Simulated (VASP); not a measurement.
# Ti2C (R3m) in VASP: single point with PBEsol

Aim: the single point of Ti2C with PBEsol.

Program: VASP 6.6.1. These are calculated values, not measurements. Logs are shortened: lines on timing, memory, paths and dates and some standing lists are left out, and cuts for length are marked.

**1. The cell of the first run**

Symmetry: R3m, No. 160, trigonal system. The conventional cell has a = 3.081 Å, b = 3.081 Å, c = 14.441 Å, α = 90.00°, β = 90.00°, γ = 120.00°. Within 2.8 Å of Ti (site symmetry 3m) lie 3 C at 2.11 Å and 3 Ti at 2.11 Å. Ti (site symmetry 3m) has 3 Ti at 2.11 Å and 3 C at 2.89 Å within 2.9 Å. Within 2.9 Å of C (site symmetry 3m) lie 6 Ti at 2.11 to 2.89 Å.

**2. Single point, PBEsol**

The input, INCAR:

```
ALGO     = Normal         # electronic algorithm
EDIFF    = 1E-6           # SCF threshold, eV
ENCUT    = 520            # plane-wave cutoff, eV
GGA      = PS             # functional
ISIF     = 2              # what is computed and relaxed
ISMEAR   = 0              # smearing method
LASPH    = True           # aspherical terms in the spheres
LCHARG   = True           # write CHGCAR
LELF     = True           # ELF
LREAL    = False          # projectors in reciprocal space
LVHAR    = True         
LWAVE    = False          # write WAVECAR
NBANDS   = 21             # bands
NELM     = 100            # most SCF steps
PREC     = Accurate       # precision mode
SIGMA    = 0.1            # smearing width, eV
```

The input, KPOINTS:

```
k-points
0
Gamma
  18 18 18
```

The input, POSCAR:

```
Ti2C
1.0
    1.5406981810      0.8895225095      4.8137698526
   -1.5406981810      0.8895225095      4.8137698526
    0.0000000000     -1.7790450190      4.8137698526
Ti C
2 1
Direct
    0.5000000000      0.5000000000      0.5000000000
    0.7545021700      0.7545021700      0.7545021700
    0.2454978300      0.2454978300      0.2454978300
```

Potentials or basis: VASP PAW PBE potentials, release 64 (Ti_sv, C).

The run is started by

```
cat potpaw_PBE.64/Ti_sv/POTCAR potpaw_PBE.64/C/POTCAR > POTCAR
mpirun -np 1 vasp_std > vasp.out
```

OUTCAR:

```text
EDIFF = 1E-6
   ENCUT = 520
   GGA = PS
   ISIF = 2
   ISMEAR = 0
   LASPH = True
   LREAL = False
   NELM = 100
   PREC = Accurate

 ion  position               nearest neighbor table
   1  0.500  0.500  0.500-   3 2.11   2 2.11   3 2.11   3 2.11   2 2.11   2 2.11
   2  0.755  0.755  0.755-   1 2.11   1 2.11   1 2.11
   3  0.245  0.245  0.245-   1 2.11   1 2.11   1 2.11

  LATTYP: Found a trigonal (rhomboedric) cell.
 ALAT       =     5.1319958470
 COS(alpha) =     0.8197428324

  Lattice vectors:

 A1 = (   1.5406981810,   0.8895225095,   4.8137698526)
 A2 = (  -1.5406981810,   0.8895225095,   4.8137698526)
 A3 = (   0.0000000000,  -1.7790450190,   4.8137698526)

Analysis of symmetry for initial positions (statically):
=====================================================================
 Subroutine PRICEL returns:
 Original cell was already a primitive cell.

 Routine SETGRP: Setting up the symmetry group for a
 trigonal (rhombohedral) supercell.

 Subroutine GETGRP returns: Found  6 space group operations
 (whereof  6 operations were pure point group operations)
 out of a pool of 12 trial point group operations.

The static configuration has the point symmetry C_3v.

Analysis of symmetry for dynamics (positions and initial velocities):
=====================================================================
 Subroutine PRICEL returns:
 Original cell was already a primitive cell.

 Routine SETGRP: Setting up the symmetry group for a
 trigonal (rhombohedral) supercell.

 Subroutine GETGRP returns: Found  6 space group operations
 (whereof  6 operations were pure point group operations)
 out of a pool of 12 trial point group operations.

The dynamic configuration has the point symmetry C_3v.

 Subroutine INISYM returns: Found  6 space group operations
 (whereof  6 operations are pure point group operations),
 and found     1 'primitive' translations

----------------------------------------------------------------------------------------

                                     Primitive cell

  volume of cell :      39.5832

  direct lattice vectors                    reciprocal lattice vectors
     1.540698181  0.889522510  4.813769853     0.324528195  0.187366441  0.069245798
[... 82 lines left out ...]
   ISPIN  =      1    spin polarized calculation?
   LNONCOLLINEAR =      F non collinear calculations
   LSORBIT =      F    spin-orbit coupling
   LASPH  =      T    aspherical Exc in radial PAW
   ENCUT  =  520.0 eV  38.22 Ry    6.18 a.u.   9.54  9.54  9.54*2*pi/ulx,y,z
   NELM   =    100;   NELMIN=  2; NELMDL= -5     # of ELM steps
   EDIFF  = 0.1E-05   stopping-criterion for ELM
   LREAL  =      F    real-space projection
   EDIFFG = 0.1E-04   stopping-criterion for IOM
   NSW    =      0    number of steps for IOM
   IBRION =     -1    ionic relax: 0-MD 1-quasi-New 2-CG
   NFREE  =      0    steps in history (QN), initial steepest desc. (CG)
   ISIF   =      2    stress and relaxation
   ISYM   =      2    0-nonsym 1-usesym 2-fastsym
   POTIM  = 0.5000    time-step for ionic-motion
   TEBEG  =    0.0;   TEEND  =   0.0 temperature during run
   PSTRESS=    0.0 pullay stress
   NELECT =      28.0000    total number of electrons
   NUPDOWN=      -1.0000    fix difference up-down
   EMIN   =  10.00;   EMAX   =-10.00  energy-range for DOS
   EFERMI =   0.00;   METHOD = LEGACY
   ISMEAR =     0;   SIGMA  =   0.10  broadening in eV -4-tet -1-fermi 0-gaus
   EFERMI_NEDOS =   21; number of points for ismear=-14 and -15
   IALGO  =     38    algorithm
   IMIX   =      4    mixing-type and parameters
     AMIX     =   0.40;   BMIX     =  1.00
     AMIX_MAG =   1.60;   BMIX_MAG =  1.00
  volume/ion in A,a.u.               =      13.19        89.04
  Fermi-wavevector in a.u.,A,eV,Ry     =   1.458670  2.756487 28.949376  2.127719
  Thomas-Fermi vector in A             =   2.575328
   LORBIT       =      0    0 simple, 1 ext, 2 COOP (PROOUT), +10 PAW based schemes
   GGA     = PS    functional components
   LHFCALC =     F    Hartree Fock is set to
   AEXX    =    0.0000 exact exchange contribution
   IVDW    =     0    specifies the selected vdW correction
   LEPSILON=     F    determine dielectric tensor
   LRPA    =     F    only Hartree local field effects (RPA)
 non-spin polarized calculation
 Gauss-broadening in eV      SIGMA  =   0.10
  energy-cutoff  :      520.00
  volume of cell :       39.58
 maximum number of plane-waves:      1082
 NGX is ok and might be reduce to    40
   NGX = 19   NGY = 19   NGZ = 19

 number of electron      28.0000004 magnetization

 Free energy of the ion-electron system (eV)
  ---------------------------------------------------
  ext. energy  EPLUGINS =         0.00000000
  ---------------------------------------------------
  free energy    TOTEN  =       -20.74457526 eV

  energy without entropy =      -20.73261271  energy(sigma->0) =      -20.73859399

 E-fermi :   7.7838     XC(G=0): -11.7464

 val. band max:        7.7828153813   @ k =   0.3889   0.1667   0.1111
 cond. band min:       7.7841512170   @ k =  -0.1667   0.2778   0.1667
 fundamental gap:      0.0013358356
 Fermi energy:         7.7837821410

 k-point     1 :       0.0000    0.0000    0.0000
  band No.  band energies     occupation
      1     -49.0605      2.00000
      2     -47.3128      2.00000
      3     -25.4905      2.00000
      4     -25.4905      2.00000
      5     -25.2833      2.00000
      6     -23.9772      2.00000
[... 565 lines left out ...]
     20      12.2001      0.00000
     21      12.5553      0.00000

 [... further k-points ...]

------------------------ aborting loop because EDIFF is reached ----------------------------------------

  FORCE on cell =-STRESS in cart. coord.  units (eV):
  Direction    XX          YY          ZZ          XY          YZ          ZX
  --------------------------------------------------------------------------------------
  -------------------------------------------------------------------------------------
  Total        5.2033894      5.2033894     -0.1582720      0.0000000     -0.0000000     -0.0000000
  in kB      210.6133136    210.6133136     -6.4062455      0.0000000     -0.0000000     -0.0000000
  external PRESSURE =     138.2734606 kB  Pullay stress =       0.0000000 kB

 VOLUME and BASIS-vectors are now :
 -----------------------------------------------------------------------------
  energy-cutoff  :      520.00
  volume of cell :       39.58
      direct lattice vectors                 reciprocal lattice vectors
     1.540698181  0.889522510  4.813769853     0.324528195  0.187366441  0.069245798
    -1.540698181  0.889522510  4.813769853    -0.324528195  0.187366441  0.069245798
     0.000000000 -1.779045019  4.813769853     0.000000000 -0.374732882  0.069245798

 POSITION                                       TOTAL-FORCE (eV/Angst)
 -----------------------------------------------------------------------------------
      0.00000      0.00000      7.22065         0.000000      0.000000      8.069424
      0.00000      0.00000     10.89600         0.000000      0.000000     -7.445259
      0.00000      0.00000      3.54531         0.000000      0.000000     -0.624165
 -----------------------------------------------------------------------------------
    total drift:                                0.000000      0.000000      0.000121

  FREE ENERGIE OF THE ION-ELECTRON SYSTEM (eV)
  ---------------------------------------------------
  free  energy   TOTEN  =       -20.7445752625 eV

  energy  without entropy=      -20.7326127139  energy(sigma->0) =      -20.73859399
```

Run time: 34 min. Hardware: 1 thread of Intel Xeon 8259CL, shared host; peak memory 0.58 GiB.

What came out:

```
Free energy            : -20.7446 eV
Pressure               : 13.8 GPa
Largest force          : 8.069 eV/Å
Band gap on the k mesh : zero (bands 14 and 15 overlap by 2.00 eV)
```

Forces in eV/Å, atoms in the order of the input:
```
Ti   0.000  0.000  8.069
Ti   0.000  0.000 -7.445
C    0.000  0.000 -0.624
```

Stress tensor (GPa, compression positive):
```
21.06  0.00  0.00
 0.00 21.06  0.00
 0.00  0.00 -0.64
```

Caveat: the stress differs along the axes, from -1 to 21 GPa; the PAW data sets were made with another functional, which shifts forces and pressure a little.
